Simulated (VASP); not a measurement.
# Ce (Fm-3m) in VASP: a series of runs

Ce is run at these levels: LDA; tasks: single point.

All numbers are computed with VASP 6.6.1; they aren't measurements. Logs are shortened: lines on timing, memory, paths and dates and some standing lists are left out, and cuts for length are marked.

## Step 1: The cell of the first run

Symmetry: Fm-3m, No. 225, cubic system. Conventional cell: a = 5.161 Å, b = 5.161 Å, c = 5.161 Å, α = 90.00°, β = 90.00°, γ = 90.00°. Ce (site symmetry m-3m) has 12 Ce at 3.65 Å within 4.8 Å.

## Step 2: Single point, LDA

The input, INCAR:

```
SYSTEM = Ce
  PREC = Accurate
  ENCUT = 500
  EDIFF = 1E-6
  ISMEAR = -1
  SIGMA = 0.1
  LREAL = .FALSE.
  LASPH = .TRUE.
  NELM = 200
  ALGO = Normal
  ISIF = 2
  LWAVE = .FALSE.
  LCHARG = .FALSE.
  NBANDS = 12
  GGA_COMPAT = .FALSE.
  LMAXMIX = 6
```

The input, KPOINTS:

```
regular mesh
0
G
  10 10 10
  0 0 0
```

The input, POSCAR:

```
Ce
1.0
    0.0000000000      2.5806000000      2.5806000000
    2.5806000000      0.0000000000      2.5806000000
    2.5806000000      2.5806000000      0.0000000000
Ce
1
Direct
    0.0000000000      0.0000000000      0.0000000000
```

Potentials or basis: VASP PAW LDA potentials, release 64 (Ce).

On the command line:

```
> cat potpaw_LDA.64/Ce/POTCAR > POTCAR
> mpirun -np 1 vasp_std > vasp.out
```

OUTCAR:

```text
SYSTEM = Ce
   PREC = Accurate
   ENCUT = 500
   EDIFF = 1E-6
   ISMEAR = -1
   LREAL = .FALSE.
   LASPH = .TRUE.
   NELM = 200
   ISIF = 2

 ion  position               nearest neighbor table
   1  0.000  0.000  0.000-

  LATTYP: Found a face centered cubic cell.
 ALAT       =     5.1612000000

  Lattice vectors:

 A1 = (   0.0000000000,   2.5806000000,   2.5806000000)
 A2 = (   2.5806000000,   0.0000000000,   2.5806000000)
 A3 = (   2.5806000000,   2.5806000000,   0.0000000000)

Analysis of symmetry for initial positions (statically):
=====================================================================
 Subroutine PRICEL returns:
 Original cell was already a primitive cell.

 Routine SETGRP: Setting up the symmetry group for a
 face centered cubic supercell.

 Subroutine GETGRP returns: Found 48 space group operations
 (whereof 48 operations were pure point group operations)
 out of a pool of 48 trial point group operations.

The static configuration has the point symmetry O_h .

Analysis of symmetry for dynamics (positions and initial velocities):
=====================================================================
 Subroutine PRICEL returns:
 Original cell was already a primitive cell.

 Routine SETGRP: Setting up the symmetry group for a
 face centered cubic supercell.

 Subroutine GETGRP returns: Found 48 space group operations
 (whereof 48 operations were pure point group operations)
 out of a pool of 48 trial point group operations.

The dynamic configuration has the point symmetry O_h .

 Subroutine INISYM returns: Found 48 space group operations
 (whereof 48 operations are pure point group operations),
 and found     1 'primitive' translations

----------------------------------------------------------------------------------------

                                     Primitive cell

  volume of cell :      34.3710

  direct lattice vectors                    reciprocal lattice vectors
     0.000000000  2.580600000  2.580600000    -0.193753391  0.193753391  0.193753391
     2.580600000  0.000000000  2.580600000     0.193753391 -0.193753391  0.193753391
     2.580600000  2.580600000  0.000000000     0.193753391  0.193753391 -0.193753391

  length of vectors
     3.649519519  3.649519519  3.649519519     0.335590717  0.335590717  0.335590717

  position of ions in fractional coordinates (direct lattice)
     0.000000000  0.000000000  0.000000000

  ion indices of the primitive-cell ions
   primitive index   ion index
                 1           1

----------------------------------------------------------------------------------------

 KPOINTS: regular mesh

Automatic generation of k-mesh.
 Grid dimensions read from file:
 generate k-points for:   10   10   10

 Generating k-lattice:

  Cartesian coordinates                     Fractional coordinates (reciprocal lattice)
    -0.019375339  0.019375339  0.019375339     0.100000000  0.000000000  0.000000000
     0.019375339 -0.019375339  0.019375339     0.000000000  0.100000000  0.000000000
     0.019375339  0.019375339 -0.019375339     0.000000000  0.000000000  0.100000000

  Length of vectors
     0.033559072  0.033559072  0.033559072

  Shift w.r.t. Gamma in fractional coordinates (k-lattice)
     0.000000000  0.000000000  0.000000000

 Subroutine IBZKPT returns following result:
 ===========================================

 Found     47 irreducible k-points:

 Following reciprocal coordinates:
            Coordinates               Weight
  0.000000  0.000000  0.000000      1.000000
  0.100000  0.000000  0.000000      8.000000
  0.200000  0.000000  0.000000      8.000000
  0.300000  0.000000  0.000000      8.000000
  0.400000  0.000000  0.000000      8.000000
  0.500000  0.000000  0.000000      4.000000
[... 16 lines left out ...]
  0.300000  0.300000  0.000000      6.000000
  0.400000  0.300000  0.000000     24.000000
 [... further k-points ...]
   k-points           NKPTS =     47   k-points in BZ     NKDIM =     47   number of bands    NBANDS=     12
   number of dos      NEDOS =    301   number of ions     NIONS =      1
   total plane-waves  NPLWV =  21952
   dimension x,y,z NGX =    28 NGY =   28 NGZ =   28
   dimension x,y,z NGXF=    56 NGYF=   56 NGZF=   56
   ions per type =               1
   NGX,Y,Z   is equivalent  to a cutoff of  12.75, 12.75, 12.75 a.u.
   NGXF,Y,Z  is equivalent  to a cutoff of  25.51, 25.51, 25.51 a.u.
 SYSTEM =  Ce
   PREC   = accura    normal or accurate (medium, high low for compatibility)
   ISTART =      0    job   : 0-new  1-cont  2-samecut
   ICHARG =      2    charge: 1-file 2-atom 10-const
   ISPIN  =      1    spin polarized calculation?
   LNONCOLLINEAR =      F non collinear calculations
   LSORBIT =      F    spin-orbit coupling
   LASPH  =      T    aspherical Exc in radial PAW
   ENCUT  =  500.0 eV  36.75 Ry    6.06 a.u.   6.65  6.65  6.65*2*pi/ulx,y,z
   NELM   =    200;   NELMIN=  2; NELMDL= -5     # of ELM steps
   EDIFF  = 0.1E-05   stopping-criterion for ELM
   LREAL  =      F    real-space projection
   EDIFFG = 0.1E-04   stopping-criterion for IOM
   NSW    =      0    number of steps for IOM
   IBRION =     -1    ionic relax: 0-MD 1-quasi-New 2-CG
   NFREE  =      0    steps in history (QN), initial steepest desc. (CG)
   ISIF   =      2    stress and relaxation
   ISYM   =      2    0-nonsym 1-usesym 2-fastsym
   POTIM  = 0.5000    time-step for ionic-motion
   TEBEG  =    0.0;   TEEND  =   0.0 temperature during run
   PSTRESS=    0.0 pullay stress
   NELECT =      12.0000    total number of electrons
   NUPDOWN=      -1.0000    fix difference up-down
   EMIN   =  10.00;   EMAX   =-10.00  energy-range for DOS
   EFERMI =   0.00;   METHOD = LEGACY
   ISMEAR =    -1;   SIGMA  =   0.10  broadening in eV -4-tet -1-fermi 0-gaus
   EFERMI_NEDOS =   21; number of points for ismear=-14 and -15
   IALGO  =     38    algorithm
   IMIX   =      4    mixing-type and parameters
     AMIX     =   0.40;   BMIX     =  1.00
     AMIX_MAG =   1.60;   BMIX_MAG =  1.00
  volume/ion in A,a.u.               =      34.37       231.95
  Fermi-wavevector in a.u.,A,eV,Ry     =   1.152757  2.178395 18.080094  1.328849
  Thomas-Fermi vector in A             =   2.289406
   LORBIT       =      0    0 simple, 1 ext, 2 COOP (PROOUT), +10 PAW based schemes
   GGA     = CA    functional components
   LHFCALC =     F    Hartree Fock is set to
   AEXX    =    0.0000 exact exchange contribution
   IVDW    =     0    specifies the selected vdW correction
   LEPSILON=     F    determine dielectric tensor
   LRPA    =     F    only Hartree local field effects (RPA)
 non-spin polarized calculation
  energy-cutoff  :      500.00
  volume of cell :       34.37
 maximum number of plane-waves:       893
   NGX = 13   NGY = 13   NGZ = 13

 number of electron      12.0000000 magnetization

 Free energy of the ion-electron system (eV)
  ---------------------------------------------------
  ext. energy  EPLUGINS =         0.00000000
  ---------------------------------------------------
  free energy    TOTEN  =        -6.49281120 eV

  energy without entropy =       -6.30424159  energy(sigma->0) =       -6.39852639

 E-fermi :   6.5393     XC(G=0): -10.2748

 val. band max:        6.5335752434   @ k =   0.4000   0.2000   0.1000
 cond. band min:       6.5562313615   @ k =   0.0000   0.0000   0.0000
 fundamental gap:      0.0226561182
 Fermi energy:         6.5392725728

 k-point     1 :       0.0000    0.0000    0.0000
  band No.  band energies     occupation
      1     -27.9083      2.00000
      2      -9.9689      2.00000
      3      -9.9689      2.00000
      4      -9.9689      2.00000
      5       3.2919      2.00000
      6       6.5562      0.91541
      7       6.8688      0.07148
      8       6.8688      0.07148
      9       6.8688      0.07148
     10       7.3069      0.00093
     11       7.3069      0.00093
     12       7.3069      0.00093

 k-point     2 :       0.1000    0.0000    0.0000
  band No.  band energies     occupation
      1     -27.8890      2.00000
      2     -10.1265      2.00000
      3      -9.9873      2.00000
      4      -9.9873      2.00000
      5       3.6033      2.00000
      6       6.4997      1.19555
      7       6.8474      0.08778
      8       6.8818      0.06302
      9       6.8818      0.06302
     10       7.2081      0.00249
     11       7.2081      0.00249
     12       7.3083      0.00091

 k-point     3 :       0.2000    0.0000    0.0000
  band No.  band energies     occupation
      1     -27.8384      2.00000
      2     -10.5177      2.00000
      3     -10.0349      2.00000
      4     -10.0349      2.00000
      5       4.3324      2.00000
      6       6.4415      1.45330
      7       6.7881      0.15338
      8       6.9187      0.04402
      9       6.9187      0.04402
     10       7.0738      0.00949
     11       7.0738      0.00949
     12       7.3118      0.00088

 k-point     4 :       0.3000    0.0000    0.0000
  band No.  band energies     occupation
      1     -27.7746      2.00000
      2     -10.9659      2.00000
      3     -10.0928      2.00000
      4     -10.0928      2.00000
      5       4.8365      2.00000
      6       6.6607      0.45785
      7       6.7540      0.20921
      8       6.9321      0.03860
      9       6.9321      0.03860
     10       7.0474      0.01235
     11       7.0474      0.01235
     12       7.3161      0.00085

 k-point     5 :       0.4000    0.0000    0.0000
  band No.  band energies     occupation
      1     -27.7221      2.00000
      2     -11.3055      2.00000
      3     -10.1387      2.00000
      4     -10.1387      2.00000
      5       4.8737      2.00000
      6       6.6218      0.60940
      7       6.8992      0.05325
      8       6.8992      0.05325
      9       7.0126      0.01744
     10       7.1423      0.00480
     11       7.1423      0.00480
     12       7.3197      0.00082
[... 228 lines left out ...]
      1     -27.7031      2.00000
      2     -11.1031      2.00000
      3     -10.5295      2.00000
      4     -10.1583      2.00000
      5       5.8605      1.99775
      6       6.3907      1.63090
      7       6.7311      0.25619
      8       6.9147      0.04578
      9       7.0146      0.01710
     10       7.0460      0.01252
     11       7.1485      0.00451
     12       7.2341      0.00192

 k-point    22 :      -0.2000    0.2000    0.0000
  band No.  band energies     occupation
      1     -27.7526      2.00000
      2     -10.8919      2.00000
      3     -10.3899      2.00000
      4     -10.0835      2.00000
      5       5.6172      1.99980
      6       6.3670      1.69706
      7       6.5665      0.86494
      8       6.9609      0.02909
      9       6.9667      0.02747
     10       7.0303      0.01463
     11       7.0552      0.01143
     12       7.2462      0.00170

 k-point    23 :       0.3000    0.3000    0.0000
  band No.  band energies     occupation
      1     -27.7304      2.00000
      2     -10.9109      2.00000
      3     -10.3165      2.00000
      4     -10.3165      2.00000
      5       5.1840      2.00000
      6       5.7062      1.99952
      7       6.8226      0.11114
      8       6.9828      0.02342
      9       6.9828      0.02342
     10       7.0331      0.01424
     11       7.0755      0.00933
     12       7.0755      0.00933

 k-point    24 :       0.4000    0.3000    0.0000
  band No.  band energies     occupation
      1     -27.6892      2.00000
      2     -11.0921      2.00000
      3     -10.4240      2.00000
      4     -10.3726      2.00000
      5       5.1603      2.00000
      6       5.6505      1.99972
      7       6.8570      0.08007
      8       6.9650      0.02794
      9       6.9920      0.02138
     10       7.0190      0.01637
     11       7.1116      0.00652
     12       7.1172      0.00616

 [... further k-points ...]

------------------------ aborting loop because EDIFF is reached ----------------------------------------

  FORCE on cell =-STRESS in cart. coord.  units (eV):
  Direction    XX          YY          ZZ          XY          YZ          ZX
  --------------------------------------------------------------------------------------
  -------------------------------------------------------------------------------------
  Total       -1.9732252     -1.9732252     -1.9732252      0.0000000      0.0000000     -0.0000000
  in kB      -91.9803710    -91.9803710    -91.9803710      0.0000000      0.0000000     -0.0000000
  external PRESSURE =     -91.9803710 kB  Pullay stress =       0.0000000 kB

 VOLUME and BASIS-vectors are now :
 -----------------------------------------------------------------------------
  energy-cutoff  :      500.00
  volume of cell :       34.37
      direct lattice vectors                 reciprocal lattice vectors
     0.000000000  2.580600000  2.580600000    -0.193753391  0.193753391  0.193753391
     2.580600000  0.000000000  2.580600000     0.193753391 -0.193753391  0.193753391
     2.580600000  2.580600000  0.000000000     0.193753391  0.193753391 -0.193753391

 POSITION                                       TOTAL-FORCE (eV/Angst)
 -----------------------------------------------------------------------------------
      0.00000      0.00000      0.00000         0.000000      0.000000      0.000000
 -----------------------------------------------------------------------------------
    total drift:                                0.000000     -0.000000     -0.000000

  FREE ENERGIE OF THE ION-ELECTRON SYSTEM (eV)
  ---------------------------------------------------
  free  energy   TOTEN  =        -6.4928111956 eV

  energy  without entropy=       -6.3042415912  energy(sigma->0) =       -6.39852639
```

Run time: 49 s. Hardware: 1 thread of Intel Xeon 8481C, shared host; peak memory 0.16 GiB.

What came out:

* Free energy: -6.4928 eV
* Pressure: -9.2 GPa
* Band gap on the k mesh: zero (bands 6 and 7 overlap by 0.31 eV)

Caveat: the cell stands under tension; spin-orbit coupling is left out, which moves the levels of the heavy elements; semilocal functionals describe open f shells poorly, which spoils levels, moments and volumes.

## Step 3: Single point, LDA (27.50 Å³/atom)

This run uses another cell than the first one, of 27.50 Å³/atom.

The input, INCAR:

```
SYSTEM = Ce
PREC     = Accurate       ! precision mode
ENCUT    = 500            ! plane-wave cutoff, eV
EDIFF    = 1E-6           ! SCF threshold, eV
ISMEAR   = -1             ! smearing method
SIGMA    = 0.1            ! smearing width, eV
LREAL    = .FALSE.        ! projectors in reciprocal space
LASPH    = .TRUE.         ! aspherical terms in the spheres
NELM     = 200            ! most SCF steps
ALGO     = Normal         ! electronic algorithm
ISIF     = 2              ! what is computed and relaxed
LWAVE    = .FALSE.        ! write WAVECAR
LCHARG   = .FALSE.        ! write CHGCAR
NBANDS   = 12             ! bands
GGA_COMPAT= .FALSE.      
LMAXMIX  = 6              ! l up to which the mixer works
```

KPOINTS is that of step 2.

The input, POSCAR:

```
Ce
1.0
    0.0000000000      2.3956168288      2.3956168288
    2.3956168288      0.0000000000      2.3956168288
    2.3956168288      2.3956168288      0.0000000000
Ce
1
Direct
    0.0000000000      0.0000000000      0.0000000000
```

Potentials or basis: VASP PAW LDA potentials, release 64 (Ce).

On the command line:

```
> cat potpaw_LDA.64/Ce/POTCAR > POTCAR
> mpirun -np 1 vasp_std > vasp.out
```

Wall time 28 s (1 thread of Intel Xeon 8481C, shared host); peak memory 0.16 GiB.

The run converged. Its results:

```
Free energy            : -6.8336 eV
Pressure               : -6.6 GPa
Band gap on the k mesh : zero (bands 6 and 7 overlap by 0.35 eV)
```

Levels at points of the mesh, in eV from the Fermi level:
```
           k point  band 3  band 4  band 5  band 6  band 7  band 8  band 9  band 10
(0.00, 0.00, 0.00)  -15.86  -15.86   -2.94   -0.11    0.41    0.41    0.41     1.08
(0.50, 0.00, 0.00)  -16.19  -16.19   -1.98   -0.05    0.45    0.45    0.76     0.94
(0.50, 0.50, 0.00)  -16.81  -16.81   -2.68   -2.03    0.50    0.59    0.59     0.68
```

Caveat: the cell stands under tension; spin-orbit coupling is left out, which moves the levels of the heavy elements; semilocal functionals describe open f shells poorly, which spoils levels, moments and volumes. Spin polarisation is off, so any magnetic state and its effect on volume and gap are missing.

The gap in the log of VASP goes by the Fermi energy; the results here count the filled bands.